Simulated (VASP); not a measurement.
# Cr (Pm-3m) in VASP: notebook

The runs below take Cr through single point, relaxation of cell and atoms, with PBEsol.

Everything below comes from runs of VASP 6.6.1. Logs are shortened: lines on timing, memory, paths and dates and some standing lists are left out, and cuts for length are marked.

### 1 The cell of the first run

Symmetry: Pm-3m, No. 221, cubic system. Conventional cell: a = 2.396 Å, b = 2.396 Å, c = 2.396 Å, α = 90.00°, β = 90.00°, γ = 90.00°. Within 3.2 Å of Cr (site symmetry m-3m) lie 6 Cr at 2.40 Å.

### 2 Single point, PBEsol (volume scaled by 1.12)

Contents of INCAR:

```
PREC = Accurate ; ENCUT = 520
EDIFF = 1E-7 ; ISMEAR = -1
SIGMA = 0.1 ; LREAL = False
LASPH = True ; NELM = 100
ALGO = Normal ; ISIF = 2
LWAVE = False ; LCHARG = True
GGA = PS ; LELF = True
LVHAR = True ; NBANDS = 12
```

Contents of KPOINTS:

```
regular mesh
0
Gamma
  15 15 15
```

Contents of POSCAR:

```
Cr
1.0
    2.3957865989      0.0000000000      0.0000000000
    0.0000000000      2.3957865989      0.0000000000
    0.0000000000      0.0000000000      2.3957865989
Cr
1
Direct
    0.0000000000      0.0000000000      0.0000000000
```

Potentials or basis: VASP PAW PBE potentials, release 64 (Cr_pv).

On the command line:

```console
$ cat potpaw_PBE.64/Cr_pv/POTCAR > POTCAR
$ mpirun -np 1 vasp_std > vasp.out
```

OUTCAR:

```text
PREC = Accurate
   ENCUT = 520
   EDIFF = 1E-7
   ISMEAR = -1
   LREAL = False
   LASPH = True
   NELM = 100
   ISIF = 2
   GGA = PS

 ion  position               nearest neighbor table
   1  0.000  0.000  0.000-

  LATTYP: Found a simple cubic cell.
 ALAT       =     2.3957865989

  Lattice vectors:

 A1 = (   2.3957865989,   0.0000000000,   0.0000000000)
 A2 = (   0.0000000000,   2.3957865989,   0.0000000000)
 A3 = (   0.0000000000,   0.0000000000,   2.3957865989)

Analysis of symmetry for initial positions (statically):
=====================================================================
 Subroutine PRICEL returns:
 Original cell was already a primitive cell.

 Routine SETGRP: Setting up the symmetry group for a
 simple cubic supercell.

 Subroutine GETGRP returns: Found 48 space group operations
 (whereof 48 operations were pure point group operations)
 out of a pool of 48 trial point group operations.

The static configuration has the point symmetry O_h .

Analysis of symmetry for dynamics (positions and initial velocities):
=====================================================================
 Subroutine PRICEL returns:
 Original cell was already a primitive cell.

 Routine SETGRP: Setting up the symmetry group for a
 simple cubic supercell.

 Subroutine GETGRP returns: Found 48 space group operations
 (whereof 48 operations were pure point group operations)
 out of a pool of 48 trial point group operations.

The dynamic configuration has the point symmetry O_h .

 Subroutine INISYM returns: Found 48 space group operations
 (whereof 48 operations are pure point group operations),
 and found     1 'primitive' translations

----------------------------------------------------------------------------------------

                                     Primitive cell

  volume of cell :      13.7513

  direct lattice vectors                    reciprocal lattice vectors
     2.395786599  0.000000000  0.000000000     0.417399446  0.000000000  0.000000000
     0.000000000  2.395786599  0.000000000     0.000000000  0.417399446  0.000000000
     0.000000000  0.000000000  2.395786599     0.000000000  0.000000000  0.417399446

  length of vectors
     2.395786599  2.395786599  2.395786599     0.417399446  0.417399446  0.417399446

  position of ions in fractional coordinates (direct lattice)
     0.000000000  0.000000000  0.000000000

  ion indices of the primitive-cell ions
   primitive index   ion index
                 1           1

----------------------------------------------------------------------------------------

 KPOINTS: regular mesh

Automatic generation of k-mesh.
 Grid dimensions read from file:
 generate k-points for:   15   15   15

 Generating k-lattice:

  Cartesian coordinates                     Fractional coordinates (reciprocal lattice)
     0.027826630  0.000000000  0.000000000     0.066666667  0.000000000  0.000000000
     0.000000000  0.027826630  0.000000000     0.000000000  0.066666667  0.000000000
     0.000000000  0.000000000  0.027826630     0.000000000  0.000000000  0.066666667

  Length of vectors
     0.027826630  0.027826630  0.027826630

  Shift w.r.t. Gamma in fractional coordinates (k-lattice)
     0.000000000  0.000000000  0.000000000

 Subroutine IBZKPT returns following result:
 ===========================================

 Found    120 irreducible k-points:

 Following reciprocal coordinates:
            Coordinates               Weight
  0.000000  0.000000  0.000000      1.000000
  0.066667  0.000000  0.000000      6.000000
  0.133333  0.000000  0.000000      6.000000
  0.200000  0.000000  0.000000      6.000000
  0.266667  0.000000  0.000000      6.000000
  0.333333  0.000000  0.000000      6.000000
[... 16 lines left out ...]
  0.266667  0.200000  0.000000     24.000000
  0.333333  0.200000  0.000000     24.000000
 [... further k-points ...]
   k-points           NKPTS =    120   k-points in BZ     NKDIM =    120   number of bands    NBANDS=     12
   number of dos      NEDOS =    301   number of ions     NIONS =      1
   total plane-waves  NPLWV =   5832
   dimension x,y,z NGX =    18 NGY =   18 NGZ =   18
   dimension x,y,z NGXF=    36 NGYF=   36 NGZF=   36
   ions per type =               1
   NGX,Y,Z   is equivalent  to a cutoff of  12.49, 12.49, 12.49 a.u.
   NGXF,Y,Z  is equivalent  to a cutoff of  24.98, 24.98, 24.98 a.u.
 SYSTEM =  unknown system
   PREC   = accura    normal or accurate (medium, high low for compatibility)
   ISTART =      0    job   : 0-new  1-cont  2-samecut
   ICHARG =      2    charge: 1-file 2-atom 10-const
   ISPIN  =      1    spin polarized calculation?
   LNONCOLLINEAR =      F non collinear calculations
   LSORBIT =      F    spin-orbit coupling
   LASPH  =      T    aspherical Exc in radial PAW
   ENCUT  =  520.0 eV  38.22 Ry    6.18 a.u.   4.45  4.45  4.45*2*pi/ulx,y,z
   NELM   =    100;   NELMIN=  2; NELMDL= -5     # of ELM steps
   EDIFF  = 0.1E-06   stopping-criterion for ELM
   LREAL  =      F    real-space projection
   EDIFFG = 0.1E-05   stopping-criterion for IOM
   NSW    =      0    number of steps for IOM
   IBRION =     -1    ionic relax: 0-MD 1-quasi-New 2-CG
   NFREE  =      0    steps in history (QN), initial steepest desc. (CG)
   ISIF   =      2    stress and relaxation
   ISYM   =      2    0-nonsym 1-usesym 2-fastsym
   POTIM  = 0.5000    time-step for ionic-motion
   TEBEG  =    0.0;   TEEND  =   0.0 temperature during run
   PSTRESS=    0.0 pullay stress
   NELECT =      12.0000    total number of electrons
   NUPDOWN=      -1.0000    fix difference up-down
   EMIN   =  10.00;   EMAX   =-10.00  energy-range for DOS
   EFERMI =   0.00;   METHOD = LEGACY
   ISMEAR =    -1;   SIGMA  =   0.10  broadening in eV -4-tet -1-fermi 0-gaus
   EFERMI_NEDOS =   21; number of points for ismear=-14 and -15
   IALGO  =     38    algorithm
   IMIX   =      4    mixing-type and parameters
     AMIX     =   0.40;   BMIX     =  1.00
     AMIX_MAG =   1.60;   BMIX_MAG =  1.00
  volume/ion in A,a.u.               =      13.75        92.80
  Fermi-wavevector in a.u.,A,eV,Ry     =   1.564422  2.956328 33.299098  2.447415
  Thomas-Fermi vector in A             =   2.667048
   LORBIT       =      0    0 simple, 1 ext, 2 COOP (PROOUT), +10 PAW based schemes
   GGA     = PS    functional components
   LHFCALC =     F    Hartree Fock is set to
   AEXX    =    0.0000 exact exchange contribution
   IVDW    =     0    specifies the selected vdW correction
   LEPSILON=     F    determine dielectric tensor
   LRPA    =     F    only Hartree local field effects (RPA)
 non-spin polarized calculation
  energy-cutoff  :      520.00
  volume of cell :       13.75
 maximum number of plane-waves:       384
 NGX is ok and might be reduce to    18
   NGX =  9   NGY =  9   NGZ =  9

 number of electron      12.0000015 magnetization

 Free energy of the ion-electron system (eV)
  ---------------------------------------------------
  ext. energy  EPLUGINS =         0.00000000
  ---------------------------------------------------
  free energy    TOTEN  =        -9.10731056 eV

  energy without entropy =       -9.05354394  energy(sigma->0) =       -9.08042725

 E-fermi :   8.5758     XC(G=0): -12.7211

 val. band max:        8.5729201088   @ k =   0.4667   0.3333   0.2000
 cond. band min:       8.5777812161   @ k =   0.3333   0.2000   0.2000
 fundamental gap:      0.0048611072
 Fermi energy:         8.5758380065

 k-point     1 :       0.0000    0.0000    0.0000
  band No.  band energies     occupation
      1     -33.8671      2.00000
      2     -33.8671      2.00000
      3     -33.8671      2.00000
      4       1.4957      2.00000
      5       5.7209      2.00000
      6       5.7209      2.00000
      7      10.8206      0.00000
      8      10.8206      0.00000
      9      10.8206      0.00000
     10      16.0519      0.00000
     11      27.2597      0.00000
     12      27.2597      0.00000

 k-point     2 :       0.0667    0.0000    0.0000
  band No.  band energies     occupation
      1     -33.9048      2.00000
      2     -33.8639      2.00000
      3     -33.8639      2.00000
      4       1.6298      2.00000
      5       5.7490      2.00000
      6       5.8123      2.00000
      7      10.7326      0.00000
      8      10.7326      0.00000
      9      10.8274      0.00000
     10      16.0519      0.00000
     11      26.0030      0.00000
     12      27.4618      0.00000

 k-point     3 :       0.1333    0.0000    0.0000
  band No.  band energies     occupation
      1     -34.0105      2.00000
      2     -33.8549      2.00000
      3     -33.8549      2.00000
      4       2.0193      2.00000
      5       5.8292      2.00000
      6       6.0762      2.00000
      7      10.4909      0.00000
      8      10.4909      0.00000
      9      10.8465      0.00000
     10      16.0519      0.00000
     11      23.7249      0.00000
     12      28.0466      0.00000

 k-point     4 :       0.2000    0.0000    0.0000
  band No.  band energies     occupation
      1     -34.1646      2.00000
      2     -33.8415      2.00000
      3     -33.8415      2.00000
      4       2.6265      2.00000
      5       5.9497      2.00000
      6       6.4796      2.00000
      7      10.1523      0.00000
      8      10.1524      0.00000
      9      10.8749      0.00000
     10      16.0517      0.00000
     11      21.4001      0.00000
     12      28.9598      0.00000

 k-point     5 :       0.2667    0.0000    0.0000
  band No.  band energies     occupation
      1     -34.3388      2.00000
      2     -33.8262      2.00000
      3     -33.8262      2.00000
      4       3.3925      2.00000
      5       6.0918      2.00000
      6       6.9608      2.00000
      7       9.7857      0.00001
      8       9.7857      0.00001
      9      10.9077      0.00000
     10      16.0514      0.00000
     11      19.2688      0.00000
     12      30.1359      0.00000

 k-point     6 :       0.3333    0.0000    0.0000
  band No.  band energies     occupation
      1     -34.5029      2.00000
      2     -33.8115      2.00000
      3     -33.8115      2.00000
      4       4.2329      2.00000
      5       6.2316      2.00000
      6       7.4248      1.99998
      7       9.4541      0.00031
      8       9.4542      0.00031
      9      10.9391      0.00000
     10      16.0503      0.00000
     11      17.4560      0.00000
     12      29.8045      0.00000

 k-point     7 :       0.4000    0.0000    0.0000
  band No.  band energies     occupation
      1     -34.6295      2.00000
      2     -33.7999      2.00000
      3     -33.7999      2.00000
      4       5.0184      2.00000
      5       6.3438      2.00000
      6       7.7599      1.99943
      7       9.2064      0.00365
      8       9.2064      0.00365
      9      10.9638      0.00000
     10      16.0150      0.00000
     11      16.1295      0.00000
     12      29.3508      0.00000

 k-point     8 :       0.4667    0.0000    0.0000
  band No.  band energies     occupation
      1     -34.6982      2.00000
      2     -33.7936      2.00000
      3     -33.7936      2.00000
      4       5.5355      2.00000
      5       6.4064      2.00000
      6       7.9045      1.99757
      7       9.0746      0.01355
      8       9.0746      0.01355
      9      10.9774      0.00000
     10      15.3419      0.00000
     11      16.0564      0.00000
     12      29.1021      0.00000
[... 166 lines left out ...]
 k-point    20 :       0.4000    0.1333    0.0000
  band No.  band energies     occupation
      1     -34.6106      2.00000
      2     -33.9360      2.00000
      3     -33.7883      2.00000
      4       5.3609      2.00000
      5       6.6169      2.00000
      6       7.2851      2.00000
      7       9.2641      0.00205
      8       9.8661      0.00000
      9      10.6802      0.00000
     10      16.0415      0.00000
     11      16.2923      0.00000
     12      27.3066      0.00000

 k-point    21 :       0.4667    0.1333    0.0000
  band No.  band energies     occupation
      1     -34.6786      2.00000
      2     -33.9290      2.00000
      3     -33.7821      2.00000
      4       5.9381      2.00000
      5       6.7239      2.00000
      6       6.9685      2.00000
      7       9.1351      0.00742
      8      10.2440      0.00000
      9      10.6970      0.00000
     10      15.3612      0.00000
     11      16.0562      0.00000
     12      27.7572      0.00000

 k-point    22 :       0.2000    0.2000    0.0000
  band No.  band energies     occupation
      1     -34.1453      2.00000
      2     -34.1211      2.00000
      3     -33.8164      2.00000
      4       3.6330      2.00000
      5       6.3833      2.00000
      6       7.0509      2.00000
      7       9.5183      0.00016
      8      10.1571      0.00000
      9      10.3232      0.00000
     10      16.0518      0.00000
     11      21.8412      0.00000
     12      23.2800      0.00000

 k-point    23 :       0.2667    0.2000    0.0000
  band No.  band energies     occupation
      1     -34.3051      2.00000
      2     -34.1136      2.00000
      3     -33.8014      2.00000
      4       4.2669      2.00000
      5       6.5161      2.00000
      6       7.4819      1.99996
      7       9.3612      0.00078
      8       9.8720      0.00000
      9      10.3094      0.00000
     10      16.0516      0.00000
     11      20.0660      0.00000
     12      23.6255      0.00000

 k-point    24 :       0.3333    0.2000    0.0000
  band No.  band energies     occupation
      1     -34.4657      2.00000
      2     -34.0961      2.00000
      3     -33.7870      2.00000
      4       4.9219      2.00000
      5       6.5899      2.00000
      6       7.6903      1.99971
      7       9.5628      0.00010
      8       9.6504      0.00004
      9      10.3495      0.00000
     10      16.0512      0.00000
     11      18.1361      0.00000
     12      24.4601      0.00000

 [... further k-points ...]
[... 5 lines left out ...]
  --------------------------------------------------------------------------------------
  -------------------------------------------------------------------------------------
  Total       -1.5770148     -1.5770148     -1.5770148     -0.0000000      0.0000000     -0.0000000
  in kB     -183.7392538   -183.7392538   -183.7392538     -0.0000000      0.0000000     -0.0000000
  external PRESSURE =    -183.7392538 kB  Pullay stress =       0.0000000 kB

 VOLUME and BASIS-vectors are now :
 -----------------------------------------------------------------------------
  energy-cutoff  :      520.00
  volume of cell :       13.75
      direct lattice vectors                 reciprocal lattice vectors
     2.395786599  0.000000000  0.000000000     0.417399446  0.000000000  0.000000000
     0.000000000  2.395786599  0.000000000     0.000000000  0.417399446  0.000000000
     0.000000000  0.000000000  2.395786599     0.000000000  0.000000000  0.417399446

 POSITION                                       TOTAL-FORCE (eV/Angst)
 -----------------------------------------------------------------------------------
      0.00000      0.00000      0.00000         0.000000      0.000000      0.000000
 -----------------------------------------------------------------------------------
    total drift:                               -0.000000      0.000000      0.000000

  FREE ENERGIE OF THE ION-ELECTRON SYSTEM (eV)
  ---------------------------------------------------
  free  energy   TOTEN  =        -9.1073105583 eV

  energy  without entropy=       -9.0535439383  energy(sigma->0) =       -9.08042725
```

It took 7.6 s on 1 thread of Intel Xeon 6975P-C, shared host; peak memory 0.13 GiB.

What came out:

| Property | Result |
| --- | --- |
| Free energy | -9.1073 eV |
| Pressure | -18.4 GPa |
| Band gap on the k mesh | zero (band 6 reaches 9.51 eV, above the bottom of band 7 at 7.96 eV) |

Levels at points of the mesh, in eV from the Fermi level:
| k point | band 3 | band 4 | band 5 | band 6 | band 7 | band 8 | band 9 | band 10 |
| --- | --- | --- | --- | --- | --- | --- | --- | --- |
| (0.00, 0.00, 0.00) | -42.44 | -7.08 | -2.85 | -2.85 | 2.24 | 2.24 | 2.24 | 7.48 |

Caveat: the cell differs from its parent crystal (volume scaled by 1.12); the PAW data sets were made with another functional, which shifts forces and pressure a little; the run has no spin polarisation. Spin polarisation is off, so any magnetic state and its effect on volume and gap are missing.

### 3 Relaxation of cell and atoms, PBEsol

This run uses another cell than the first one, of 12.95 Å³/atom, 0.942 times its volume.

Contents of INCAR:

```
PREC = Accurate
ENCUT = 600
EDIFF = 1E-7
ISMEAR = -1
SIGMA = 0.1
LREAL = F
LASPH = T
NELM = 60
ALGO = Normal
ISIF = 3
LWAVE = F
LCHARG = F
GGA = PS
IBRION = 2
NSW = 80
EDIFFG = -0.01
```

Contents of KPOINTS:

```
Automatic mesh
0
Gamma
  13 13 13
```

Contents of POSCAR:

```
Cr
1.0
    2.3484326893      0.0000000000      0.0000000000
    0.0000000000      2.3484326893      0.0000000000
    0.0000000000      0.0000000000      2.3484326893
Cr
1
Direct
    0.0000000000      0.0000000000      0.0000000000
```

Potentials or basis: VASP PAW PBE potentials, release 64 (Cr_pv).

On the command line:

```console
$ cat potpaw_PBE.64/Cr_pv/POTCAR > POTCAR
$ mpirun -np 1 vasp_std > vasp.out
```

Run time: 20 s. Hardware: 1 thread of Intel Xeon 6975P-C, shared host; peak memory 0.14 GiB.

It converged, with:

| Property | Result |
| --- | --- |
| Free energy | -9.2149 eV |
| Relaxed volume | 12.26 Å³/atom |
| Relaxed cell | a = 2.306 Å, b = 2.306 Å, c = 2.306 Å, α = 90.00°, β = 90.00°, γ = 90.00° |
| Space group after relaxing (to 0.05 Å) | Pm-3m (No. 221) |
| Energy gained by relaxing | 23.2 meV/atom |
| Ionic steps | 4 |
| Pressure after relaxing | 0.1 GPa |
| Band gap on the k mesh | zero (band 6 reaches 11.15 eV, above the bottom of band 7 at 9.56 eV) |

The path:
| step | energy change (eV) | largest force (eV/Å) | pressure (GPa) | volume (Å³) |
| --- | --- | --- | --- | --- |
| 1 | 0.0000 | 0.0000 | -10.29 | 12.95 |
| 2 | 0.0165 | 0.0000 | 16.70 | 11.45 |
| 3 | -0.0232 | 0.0000 | -0.18 | 12.27 |
| 4 | -0.0232 | 0.0000 | 0.05 | 12.26 |

Final structure:
```
Cr
1.0
     2.30588    0.00000    0.00000
     0.00000    2.30588    0.00000
     0.00000    0.00000    2.30588
Cr
1
Direct
  0.00000 0.00000 0.00000
```

Levels at points of the mesh, in eV from the Fermi level:
| k point | band 3 | band 4 | band 5 | band 6 | band 7 | band 8 | band 9 | band 10 |
| --- | --- | --- | --- | --- | --- | --- | --- | --- |
| (0.00, 0.00, 0.00) | -42.33 | -7.53 | -3.35 | -3.35 | 2.59 | 2.59 | 2.59 | 7.54 |

Caveat: the PAW data sets were made with another functional, which shifts forces and pressure a little; the run has no spin polarisation. Spin polarisation is off, so any magnetic state and its effect on volume and gap are missing.

(Continued in part 2 of 2.)
